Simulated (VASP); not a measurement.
Write the native input for VASP 6.6.1 that does the following.

| Property | Result |
| --- | --- |
| Task | single point |
| Functional | PBEsol |
| Potentials or basis | VASP PAW PBE potentials, release 64 (N, Al) |
| Cutoff | 520 eV |
| k mesh | 5 × 9 × 1 |
| Occupations | gaussian, width 0.05 eV |
| Spin | no spin polarisation |
| Dipole correction | yes |
| Further INCAR settings | LREAL = Auto; ALGO = Normal; EDIFF = 1e-06; NBANDS = 46 |

The structure of AlN lies in POSCAR:

```
AlN
1.0
    6.2273852928      0.0000000000      0.0000000000
   -1.5568463232      2.6965369313      0.0000000000
    0.0000000000      0.0000000000     23.0632484656
N Al
8 8
Direct
    0.1666666667      0.6666666667      0.3251926983
    0.6666666667      0.6666666667      0.3251926983
    0.3333333333      0.3333333333      0.4332307432
    0.8333333333      0.3333333333      0.4332307432
    0.1654821419      0.6655578790      0.5457723680
    0.6679124025      0.6680018694      0.5424543880
    0.3376206406      0.3377113121      0.6496504747
    0.8284042260      0.3285197450      0.6507845405
    0.3333333333      0.3333333333      0.3506931670
    0.8333333333      0.3333333333      0.3506931670
    0.1666666667      0.6666666667      0.4587312119
    0.6666666667      0.6666666667      0.4587312119
    0.3390705328      0.3391494113      0.5635210303
    0.8269276535      0.3270165377      0.5655720198
    0.1650667467      0.6651685248      0.6591216849
    0.6648945951      0.6649937012      0.6809418240
```

These files were run (other wordings do the same):

INCAR

```
PREC = Accurate
ENCUT = 520
EDIFF = 1E-6
ISMEAR = 0
SIGMA = 0.05
LREAL = Auto
LASPH = True
NELM = 100
ALGO = Normal
ISIF = 2
LWAVE = False
LCHARG = True
LDIPOL = True
IDIPOL = 3
DIPOL = 0.5 0.5 0.500
GGA = PS
LELF = True
LVHAR = True
LVACPOTAV = True
NBANDS = 46
```

KPOINTS

```
regular mesh
0
Gamma
  5 9 1
```

Potentials or basis: VASP PAW PBE potentials, release 64 (N, Al).

The run is started by

```console
$ cat potpaw_PBE.64/N/POTCAR potpaw_PBE.64/Al/POTCAR > POTCAR
$ mpirun -np 1 vasp_std > vasp.out
```

Results of the run:

The largest force is 2.728 eV/Å. The band gap on the k mesh is zero (bands 32 and 33 overlap by 0.31 eV).

Caveat: the PAW data sets were made with another functional, which shifts forces and pressure a little.

It took 27 min on 1 thread of Intel(R) Xeon(R) 6975P-C (Granite Rapids), on a shared host, peak memory 0.58 GiB.
